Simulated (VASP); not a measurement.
The system is CaB6.

```
CELL_PARAMETERS angstrom
4.18627 0.00000 0.00000
0.00000 4.18627 0.00000
0.00000 0.00000 4.18627
ATOMIC_POSITIONS crystal
Ca 0.00000 0.00000 0.00000
B 0.21170 0.50000 0.50000
B 0.78830 0.50000 0.50000
B 0.50000 0.50000 0.21170
B 0.50000 0.50000 0.78830
B 0.50000 0.21170 0.50000
B 0.50000 0.78830 0.50000
```

* Program: VASP 6.6.1
* Task: relaxation of cell and atoms
* Functional: PBE
* Potentials or basis: VASP PAW PBE potentials, release 64 (Ca_sv, B)
* Cutoff: 600 eV
* k mesh: 6 × 6 × 6
* Occupations: gaussian, width 0.05 eV
* Spin: no spin polarisation

At the start: pressure 0.1 GPa; volume 10.48 Å³/atom.

Question: How do energy, volume and symmetry change on relaxing?

Answer: Over 7 steps the energy falls by 42.8 meV/atom and the volume is 10.20 Å³/atom (-2.7 %); space group Pm-3m (No. 221, to 0.1 Å) before and after.

The path:
```
step  energy change (eV)  largest force (eV/Å)  pressure (GPa)  volume (Å³)
   1              0.0000                2.3375            0.07        73.36
   2              0.6858                4.5158           -4.39        73.41
   3             -0.2741                0.0157           -3.98        73.38
   4             -0.2981                0.1222            0.66        71.00
   5             -0.2991                0.0999           -0.17        71.40
   6             -0.2982                0.1691            0.29        71.31
   7             -0.2996                0.0002            0.00        71.37
```

Final structure:
```
Ca B
1.0
     4.14793    0.00000    0.00000
     0.00000    4.14793    0.00000
     0.00000    0.00000    4.14793
Ca B
1 6
Cartesian
  0.0000 0.0000 0.0000
  0.8362 2.0740 2.0740
  3.3117 2.0740 2.0740
  2.0740 2.0740 0.8362
  2.0740 2.0740 3.3117
  2.0740 0.8362 2.0740
  2.0740 3.3117 2.0740
```

The PBE cell relaxation behind this (7 atoms in its input) took 2.8 min on one MPI rank of Intel Xeon 8481C. The command was `mpirun -np 1 vasp_std > vasp.out`. The host was shared with other jobs, which can slow a run.
